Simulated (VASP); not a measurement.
# Zn (Fm-3m) in VASP: further runs

Aim: see how the results for Zn move with the level of theory and the settings. Levels: PBE0, HSE06. Tasks: single point.

Everything below comes from runs of VASP 6.6.1. Logs are shortened: lines on timing, memory, paths and dates and some standing lists are left out, and cuts for length are marked.

## Step 1: The cell of the first run

It takes space group Fm-3m (No. 225, cubic). Conventional cell: a = 3.876 Å, b = 3.876 Å, c = 3.876 Å, α = 90.00°, β = 90.00°, γ = 90.00°. Within 3.6 Å of Zn (site symmetry m-3m) lie 12 Zn at 2.74 Å.

This isn't the form of Zn at room conditions, which is hcp.

## Step 2: Single point, PBE0

POSCAR

```
Zn
1.0
    0.0000000000      1.9382217178      1.9382217178
    1.9382217178      0.0000000000      1.9382217178
    1.9382217178      1.9382217178      0.0000000000
Zn
1
Direct
    0.0000000000      0.0000000000      0.0000000000
```

INCAR.step1

```
PREC = Accurate ; ENCUT = 520
EDIFF = 1E-5 ; ISMEAR = -1
SIGMA = 0.05 ; LREAL = False
LASPH = True ; NELM = 60
ALGO = Normal ; ISIF = 2
LWAVE = True ; LCHARG = False
GGA = PE ; NBANDS = 12
```

INCAR.step2

```
PREC = Accurate ; ENCUT = 520
EDIFF = 1E-6 ; ISMEAR = -1
SIGMA = 0.05 ; LREAL = False
LASPH = True ; NELM = 60
ALGO = Normal ; ISIF = 2
LWAVE = False ; LCHARG = False
GGA = PE ; LHFCALC = True
AEXX = 0.25 ; PRECFOCK = Normal
ISTART = 1 ; NBANDS = 12
```

KPOINTS

```
regular mesh
0
Gamma
  8 8 8
```

Potentials or basis: VASP PAW PBE potentials, release 64 (Zn).

Command:

```
$ cat potpaw_PBE.64/Zn/POTCAR > POTCAR
$ cp INCAR.step1 INCAR
$ mpirun -np 1 vasp_std > vasp.out
$ cp INCAR.step2 INCAR
$ mpirun -np 1 vasp_std > vasp.out
```

OUTCAR:

```text
PREC = Accurate
   ENCUT = 520
   EDIFF = 1E-6
   ISMEAR = -1
   LREAL = False
   LASPH = True
   NELM = 60
   ISIF = 2
   GGA = PE
   LHFCALC = True
   AEXX = 0.25
   PRECFOCK = Normal
   ISTART = 1

 ion  position               nearest neighbor table
   1  0.000  0.000  0.000-

  LATTYP: Found a face centered cubic cell.
 ALAT       =     3.8764434356

  Lattice vectors:

 A1 = (   0.0000000000,   1.9382217178,   1.9382217178)
 A2 = (   1.9382217178,   0.0000000000,   1.9382217178)
 A3 = (   1.9382217178,   1.9382217178,   0.0000000000)

Analysis of symmetry for initial positions (statically):
=====================================================================
 Subroutine PRICEL returns:
 Original cell was already a primitive cell.

 Routine SETGRP: Setting up the symmetry group for a
 face centered cubic supercell.

 Subroutine GETGRP returns: Found 48 space group operations
 (whereof 48 operations were pure point group operations)
 out of a pool of 48 trial point group operations.

The static configuration has the point symmetry O_h .

Analysis of symmetry for dynamics (positions and initial velocities):
=====================================================================
 Subroutine PRICEL returns:
 Original cell was already a primitive cell.

 Routine SETGRP: Setting up the symmetry group for a
 face centered cubic supercell.

 Subroutine GETGRP returns: Found 48 space group operations
 (whereof 48 operations were pure point group operations)
 out of a pool of 48 trial point group operations.

The dynamic configuration has the point symmetry O_h .

 Subroutine INISYM returns: Found 48 space group operations
 (whereof 48 operations are pure point group operations),
 and found     1 'primitive' translations

----------------------------------------------------------------------------------------

                                     Primitive cell

  volume of cell :      14.5626

  direct lattice vectors                    reciprocal lattice vectors
     0.000000000  1.938221718  1.938221718    -0.257968423  0.257968423  0.257968423
     1.938221718  0.000000000  1.938221718     0.257968423 -0.257968423  0.257968423
     1.938221718  1.938221718  0.000000000     0.257968423  0.257968423 -0.257968423

  length of vectors
[... 87 lines left out ...]
   ISYM   =      3    0-nonsym 1-usesym 2-fastsym
   POTIM  = 0.5000    time-step for ionic-motion
   TEBEG  =    0.0;   TEEND  =   0.0 temperature during run
   PSTRESS=    0.0 pullay stress
   NELECT =      12.0000    total number of electrons
   NUPDOWN=      -1.0000    fix difference up-down
   EMIN   =  10.00;   EMAX   =-10.00  energy-range for DOS
   EFERMI =   0.00;   METHOD = LEGACY
   ISMEAR =    -1;   SIGMA  =   0.05  broadening in eV -4-tet -1-fermi 0-gaus
   EFERMI_NEDOS =   21; number of points for ismear=-14 and -15
   IALGO  =     38    algorithm
   IMIX   =      1    mixing-type and parameters
     AMIX     =   0.40;   BMIX     =  1.00
     AMIX_MAG =   1.60;   BMIX_MAG =  1.00
  volume/ion in A,a.u.               =      14.56        98.27
  Fermi-wavevector in a.u.,A,eV,Ry     =   1.534812  2.900374 32.050526  2.355647
  Thomas-Fermi vector in A             =   2.641688
   LORBIT       =      0    0 simple, 1 ext, 2 COOP (PROOUT), +10 PAW based schemes
   GGA     = PE    functional components
   LHFCALC =     T    Hartree Fock is set to
   PRECFOCK=normal    Normal, Fast or Accurate (Low or Medium for compatibility)
   ENCUT4O =  -1.0   cutoff for four orbital integrals eV
   NKREDX  =     1    reduce k-point grid by
   NKREDY  =     1    reduce k-point grid by
   NKREDZ  =     1    reduce k-point grid by
   AEXX    =    0.2500 exact exchange contribution
   HFSCREEN=    0.0000 screening length (either q_TF or 0.3 A-1)
   HFSCREENC=   0.0000 screening length for correlation (either q_TF or 0.3 A-1)
   ENCUTFOCK=  -1.0 apply spherical cutoff to Coloumb kernel
   IVDW    =     0    specifies the selected vdW correction
   LEPSILON=     F    determine dielectric tensor
   LRPA    =     F    only Hartree local field effects (RPA)
 non-spin polarized calculation
  energy-cutoff  :      520.00
  volume of cell :       14.56
 maximum number of plane-waves:       399
  NGX = 16; NGY = 16; NGZ = 16

 number of electron      11.9999994 magnetization

 Free energy of the ion-electron system (eV)
  ---------------------------------------------------
  ext. energy  EPLUGINS =         0.00000000
  ---------------------------------------------------
  free energy    TOTEN  =        -1.22969952 eV

  energy without entropy =       -1.22854099  energy(sigma->0) =       -1.22912025

 E-fermi :   3.1365     XC(G=0):  -9.2303

 val. band max:        2.6562023918   @ k =  -0.3750   0.2500   0.1250
 cond. band min:       3.2201302105   @ k =  -0.3750   0.5000   0.1250
 fundamental gap:      0.5639278187
 Fermi energy:         3.1364783385

 k-point     1 :       0.0000    0.0000    0.0000
  band No.  band energies     occupation
      1      -9.1437      2.00000
      2      -7.0543      2.00000
      3      -7.0543      2.00000
      4      -7.0543      2.00000
      5      -6.6454      2.00000
      6      -6.6454      2.00000
      7      23.8531      0.00000
      8      23.9355      0.00000
      9      23.9355      0.00000
     10      23.9355      0.00000
     11      26.4425      0.00000
     12      26.4425      0.00000
[... 331 lines left out ...]
 k-point    24 :      -0.3750    0.2500    0.1250
  band No.  band energies     occupation
      1      -7.4160      2.00000
      2      -7.2251      2.00000
      3      -6.7934      2.00000
      4      -6.7896      2.00000
      5      -6.3332      2.00000
      6       1.5064      2.00000
      7       2.6562      1.99987
      8      13.7717      0.00000
      9      14.0427      0.00000
     10      23.0235      0.00000
     11      26.0964      0.00000
     12      33.8873      0.00000

 [... further k-points ...]
[... 5 lines left out ...]
  --------------------------------------------------------------------------------------
  -------------------------------------------------------------------------------------
  Total        0.2853420      0.2853420      0.2853420      0.0000000      0.0000000     -0.0000000
  in kB       31.3932207     31.3932207     31.3932207      0.0000000      0.0000000     -0.0000000
  external PRESSURE =      31.3932207 kB  Pullay stress =       0.0000000 kB

 VOLUME and BASIS-vectors are now :
 -----------------------------------------------------------------------------
  energy-cutoff  :      520.00
  volume of cell :       14.56
      direct lattice vectors                 reciprocal lattice vectors
     0.000000000  1.938221718  1.938221718    -0.257968423  0.257968423  0.257968423
     1.938221718  0.000000000  1.938221718     0.257968423 -0.257968423  0.257968423
     1.938221718  1.938221718  0.000000000     0.257968423  0.257968423 -0.257968423

 POSITION                                       TOTAL-FORCE (eV/Angst)
 -----------------------------------------------------------------------------------
      0.00000      0.00000      0.00000         0.000000     -0.000000     -0.000000
 -----------------------------------------------------------------------------------
    total drift:                                0.000000     -0.000000     -0.000000

  FREE ENERGIE OF THE ION-ELECTRON SYSTEM (eV)
  ---------------------------------------------------
  free  energy   TOTEN  =        -1.2296995185 eV

  energy  without entropy=       -1.2285409882  energy(sigma->0) =       -1.22912025
```

Wall time 12 min (1 thread of Intel Xeon 6975P-C (Granite Rapids), shared host); peak memory 0.14 GiB.

Results:

| Quantity | Value |
| --- | --- |
| Free energy | -1.2297 eV |
| Pressure | 3.1 GPa |
| Band gap on the k mesh | zero (bands 6 and 7 overlap by 4.39 eV) |

Levels at points of the mesh, in eV from the Fermi level:
```tsv
k point	band 4	band 5	band 6	band 7	band 8	band 9
(0.00, 0.00, 0.00)	-10.19	-9.78	-9.78	20.72	20.80	20.80
(0.50, 0.00, 0.00)	-9.45	-9.45	-3.65	-1.43	17.63	17.63
(0.50, 0.50, 0.00)	-9.36	-9.36	-1.39	2.75	10.12	10.12
```

Caveat: the cell stands under pressure; the PAW data sets were made with another functional, which shifts forces and pressure a little.

## Step 3: Single point, HSE06

This run uses another cell than the first one, of 14.87 Å³/atom.

POSCAR

```
Zn
1.0
    0.0000000000      1.9515891866      1.9515891866
    1.9515891866      0.0000000000      1.9515891866
    1.9515891866      1.9515891866      0.0000000000
Zn
1
Direct
    0.0000000000      0.0000000000      0.0000000000
```

INCAR.step1

```
SYSTEM = Zn
  ALGO = Normal
  EDIFF = 1E-5
  ENCUT = 520
  GGA = PE
  ISIF = 2
  ISMEAR = -1
  LASPH = .True.
  LCHARG = .False.
  LREAL = .False.
  LWAVE = .True.
  NBANDS = 12
  NELM = 60
  PREC = Accurate
  SIGMA = 0.05
```

INCAR.step2

```
SYSTEM = Zn
  ALGO = Normal
  EDIFF = 1E-6
  ENCUT = 520
  GGA = PE
  HFSCREEN = 0.2079
  ISIF = 2
  ISMEAR = -1
  ISTART = 1
  LASPH = .True.
  LCHARG = .False.
  LHFCALC = .True.
  LREAL = .False.
  LWAVE = .False.
  NBANDS = 12
  NELM = 60
  PREC = Accurate
  PRECFOCK = Normal
  SIGMA = 0.05
```

KPOINTS

```
k-points
0
Gamma
  8 8 8
  0 0 0
```

Potentials or basis: VASP PAW PBE potentials, release 64 (Zn).

Command:

```
$ cat potpaw_PBE.64/Zn/POTCAR > POTCAR
$ cp INCAR.step1 INCAR
$ mpirun -np 1 vasp_std > vasp.out
$ cp INCAR.step2 INCAR
$ mpirun -np 1 vasp_std > vasp.out
```

It took 13 min on 1 thread of Intel Xeon 6975P-C (Granite Rapids), shared host; peak memory 0.25 GiB.

It converged, with:

| Property | Result |
| --- | --- |
| Free energy | -1.2159 eV |
| Pressure | 2.0 GPa |
| Band gap on the k mesh | zero (bands 6 and 7 overlap by 3.91 eV) |

Levels at points of the mesh, in eV from the Fermi level:
| k point | band 4 | band 5 | band 6 | band 7 | band 8 | band 9 |
| --- | --- | --- | --- | --- | --- | --- |
| (0.00, 0.00, 0.00) | -9.60 | -9.21 | -9.21 | 20.22 | 20.22 | 20.22 |
| (0.50, 0.00, 0.00) | -8.89 | -8.89 | -3.09 | -1.14 | 17.09 | 17.09 |
| (0.50, 0.50, 0.00) | -8.80 | -8.80 | -0.90 | 2.47 | 9.72 | 9.72 |

Caveat: the PAW data sets were made with another functional, which shifts forces and pressure a little.

## Step 4: Single point, PBE0

This run uses another cell than the first one, of 14.87 Å³/atom.

POSCAR is that of step 3.

INCAR.step1: that of step 3 with these lines changed.

```diff
@@ -8,3 +8,2 @@
   LASPH = .True.
-  LCHARG = .False.
   LREAL = .False.
@@ -12,3 +11,3 @@
   NBANDS = 12
-  NELM = 60
+  NELM = 100
   PREC = Accurate
```

INCAR.step2

```
SYSTEM = Zn
  AEXX = 0.25
  ALGO = Normal
  EDIFF = 1E-7
  ENCUT = 520
  GGA = PE
  ISIF = 2
  ISMEAR = -1
  ISTART = 1
  LASPH = .True.
  LCHARG = .True.
  LELF = .True.
  LHFCALC = .True.
  LREAL = .False.
  LVHAR = .True.
  LWAVE = .False.
  NBANDS = 12
  NELM = 100
  PREC = Accurate
  PRECFOCK = Normal
  SIGMA = 0.05
```

KPOINTS is that of step 3.

Command:

```
$ cat potpaw_PBE.64/Zn/POTCAR > POTCAR
$ cp INCAR.step1 INCAR
$ mpirun -np 1 vasp_std > vasp.out
$ cp INCAR.step2 INCAR
$ mpirun -np 1 vasp_std > vasp.out
```

It took 18 min on 1 thread of Intel Xeon 6975P-C (Granite Rapids), shared host; peak memory 0.15 GiB.

It converged, with:

- Free energy: -1.2344 eV
- Pressure: 1.6 GPa
- Band gap on the k mesh: zero (bands 6 and 7 overlap by 4.42 eV)

Levels at points of the mesh, in eV from the Fermi level:
```tsv
k point	band 4	band 5	band 6	band 7	band 8	band 9
(0.00, 0.00, 0.00)	-10.17	-9.78	-9.78	20.46	20.46	20.46
(0.50, 0.00, 0.00)	-9.46	-9.46	-3.58	-1.52	17.33	17.33
(0.50, 0.50, 0.00)	-9.37	-9.37	-1.36	2.62	9.96	9.96
```

Caveat: the PAW data sets were made with another functional, which shifts forces and pressure a little.

## Step 5: Single point, PBE0

This run uses another cell than the first one, of 15.47 Å³/atom.

POSCAR

```
Zn
1.0
    0.0000000000      1.9777881408      1.9777881408
    1.9777881408      0.0000000000      1.9777881408
    1.9777881408      1.9777881408      0.0000000000
Zn
1
Direct
    0.0000000000      0.0000000000      0.0000000000
```

INCAR.step1

```
  PREC = Accurate
  ENCUT = 520
  EDIFF = 1E-5
  ISMEAR = -1
  SIGMA = 0.05
  LREAL = False
  LASPH = True
  NELM = 60
  ALGO = Normal
  ISIF = 2
  LWAVE = True
  LCHARG = False
  GGA = PE
  NBANDS = 12
```

INCAR.step2

```
  PREC = Accurate
  ENCUT = 520
  EDIFF = 1E-6
  ISMEAR = -1
  SIGMA = 0.05
  LREAL = False
  LASPH = True
  NELM = 60
  ALGO = Normal
  ISIF = 2
  LWAVE = False
  LCHARG = False
  GGA = PE
  LHFCALC = True
  AEXX = 0.25
  PRECFOCK = Normal
  ISTART = 1
  NBANDS = 12
```

KPOINTS

```
regular mesh
0
Gamma
  8 8 8
```

Command:

```
$ cat potpaw_PBE.64/Zn/POTCAR > POTCAR
$ cp INCAR.step1 INCAR
$ mpirun -np 1 vasp_std > vasp.out
$ cp INCAR.step2 INCAR
$ mpirun -np 1 vasp_std > vasp.out
```

Wall time 18 min (1 thread of AMD EPYC 9R45 (Zen 5), shared host); peak memory 0.12 GiB.

It converged, with:

| Item | Value |
| --- | --- |
| Free energy | -1.2351 eV |
| Pressure | -1.3 GPa |
| Band gap on the k mesh | zero (bands 6 and 7 overlap by 4.49 eV) |

Levels at points of the mesh, in eV from the Fermi level:
```tsv
k point	band 4	band 5	band 6	band 7	band 8	band 9
(0.00, 0.00, 0.00)	-10.06	-9.70	-9.70	19.89	19.89	19.89
(0.50, 0.00, 0.00)	-9.40	-9.40	-3.38	-1.60	16.84	16.84
(0.50, 0.50, 0.00)	-9.32	-9.32	-1.22	2.47	9.75	9.75
```

Caveat: the PAW data sets were made with another functional, which shifts forces and pressure a little.

## Step 6: Single point, HSE06

This run uses another cell than the first one, of 15.78 Å³/atom.

POSCAR

```
Zn
1.0
    0.0000000000      1.9906312808      1.9906312808
    1.9906312808      0.0000000000      1.9906312808
    1.9906312808      1.9906312808      0.0000000000
Zn
1
Direct
    0.0000000000      0.0000000000      0.0000000000
```

INCAR.step1

```
SYSTEM = Zn
PREC = Accurate ; ENCUT = 520
EDIFF = 1E-5 ; ISMEAR = -1
SIGMA = 0.05 ; LREAL = .FALSE.
LASPH = .TRUE. ; NELM = 60
ALGO = Normal ; ISIF = 2
LWAVE = .TRUE. ; NBANDS = 12
GGA = PE
```

INCAR.step2

```
SYSTEM = Zn
PREC = Accurate ; ENCUT = 520
EDIFF = 1E-6 ; ISMEAR = -1
SIGMA = 0.05 ; LREAL = .FALSE.
LASPH = .TRUE. ; NELM = 60
ALGO = Normal ; ISIF = 2
LWAVE = .FALSE. ; LCHARG = .TRUE.
GGA = PE ; LHFCALC = .TRUE.
HFSCREEN = 0.2079 ; PRECFOCK = Normal
LELF = .TRUE. ; LVHAR = .TRUE.
NBANDS = 12 ; ISTART = 1
```

KPOINTS

```
Automatic mesh
0
G
  8 8 8
  0 0 0
```

Potentials or basis: VASP PAW PBE potentials, release 64 (Zn).

Command:

```
$ cat potpaw_PBE.64/Zn/POTCAR > POTCAR
$ cp INCAR.step1 INCAR
$ mpirun -np 1 vasp_std > vasp.out
$ cp INCAR.step2 INCAR
$ mpirun -np 1 vasp_std > vasp.out
```

It took 18 min on 1 thread of AMD EPYC 9R45 (Zen 5), shared host; peak memory 0.22 GiB.

Results (log left out):

```
Free energy            : -1.2159 eV
Pressure               : -2.1 GPa
Band gap on the k mesh : zero (bands 6 and 7 overlap by 3.99 eV)
```

Levels at points of the mesh, in eV from the Fermi level:
| k point | band 4 | band 5 | band 6 | band 7 | band 8 | band 9 |
| --- | --- | --- | --- | --- | --- | --- |
| (0.00, 0.00, 0.00) | -9.41 | -9.06 | -9.06 | 19.41 | 19.41 | 19.41 |
| (0.50, 0.00, 0.00) | -8.77 | -8.77 | -2.76 | -1.21 | 16.40 | 16.40 |
| (0.50, 0.50, 0.00) | -8.69 | -8.69 | -0.68 | 2.28 | 9.44 | 9.44 |

Caveat: the PAW data sets were made with another functional, which shifts forces and pressure a little.

## Step 7: Single point, PBE0

This run uses another cell than the first one, of 15.78 Å³/atom.

POSCAR is that of step 6.

INCAR.step1

```
PREC     = Accurate       # precision mode
ENCUT    = 520            # plane-wave cutoff, eV
EDIFF    = 1E-5           # SCF threshold, eV
ISMEAR   = -1             # smearing method
SIGMA    = 0.05           # smearing width, eV
LREAL    = False          # projectors in reciprocal space
LASPH    = True           # aspherical terms in the spheres
NELM     = 100            # most SCF steps
ALGO     = Normal         # electronic algorithm
ISIF     = 2              # what is computed and relaxed
LWAVE    = True           # write WAVECAR
LCHARG   = False          # write CHGCAR
GGA      = PE             # functional
NBANDS   = 12             # bands
```

INCAR.step2

```
PREC     = Accurate       # precision mode
ENCUT    = 520            # plane-wave cutoff, eV
EDIFF    = 1E-6           # SCF threshold, eV
ISMEAR   = -1             # smearing method
SIGMA    = 0.05           # smearing width, eV
LREAL    = False          # projectors in reciprocal space
LASPH    = True           # aspherical terms in the spheres
NELM     = 100            # most SCF steps
ALGO     = Normal         # electronic algorithm
ISIF     = 2              # what is computed and relaxed
LWAVE    = False          # write WAVECAR
LCHARG   = False          # write CHGCAR
GGA      = PE             # functional
LHFCALC  = True           # exact exchange
AEXX     = 0.25           # exact-exchange fraction
PRECFOCK = Normal       
ISTART   = 1            
NBANDS   = 12             # bands
```

KPOINTS

```
regular mesh
0
Gamma
  8 8 8
```

Command:

```
$ cat potpaw_PBE.64/Zn/POTCAR > POTCAR
$ cp INCAR.step1 INCAR
$ mpirun -np 1 vasp_std > vasp.out
$ cp INCAR.step2 INCAR
$ mpirun -np 1 vasp_std > vasp.out
```

It took 18 min on 1 thread of AMD EPYC 9R45 (Zen 5), shared host; peak memory 0.12 GiB.

The run converged. Its results:

```yaml
Free_energy: -1.2317 eV
Pressure: -2.6 GPa
Band_gap_on_the_k_mesh: zero (bands 6 and 7 overlap by 4.51 eV)
```

Levels at points of the mesh, in eV from the Fermi level:
```csv
k point,band 4,band 5,band 6,band 7,band 8,band 9
"(0.00, 0.00, 0.00)",-10.00,-9.64,-9.64,19.63,19.63,19.63
"(0.50, 0.00, 0.00)",-9.36,-9.36,-3.27,-1.61,16.63,16.63
"(0.50, 0.50, 0.00)",-9.28,-9.28,-1.14,2.41,9.67,9.67
```

Caveat: the PAW data sets were made with another functional, which shifts forces and pressure a little.

## Step 8: Summary

| level | cell | screening parameter | gap on the mesh (eV) | pressure (GPa) |
| --- | --- | --- | --- | --- |
| PBE0 | a = 2.741 Å, angles 60.0°, 1 atom | - | none | 3.1 |
| HSE06 | a = 2.760 Å, angles 60.0°, 1 atom | 0.2079 1/Å | none | 2.0 |
| PBE0 | a = 2.760 Å, angles 60.0°, 1 atom | - | none | 1.6 |
| PBE0 | a = 2.797 Å, angles 60.0°, 1 atom | - | none | -1.3 |
| HSE06 | a = 2.815 Å, angles 60.0°, 1 atom | 0.2079 1/Å | none | -2.1 |
| PBE0 | a = 2.815 Å, angles 60.0°, 1 atom | - | none | -2.6 |

Alike in all rows: task single point; potentials or basis VASP PAW PBE potentials, release 64 (Zn); no spin polarisation; k mesh 8 × 8 × 8; cutoff (eV) 520; smearing fermi-dirac 0.05 eV.

Caveats: the PAW data sets were made with another functional, which shifts forces and pressure a little; the cell stands under pressure (at least some runs).

Absolute energies hang on the potentials; compare differences alone.

The gap in the log of VASP goes by the Fermi energy; the results here count the filled bands.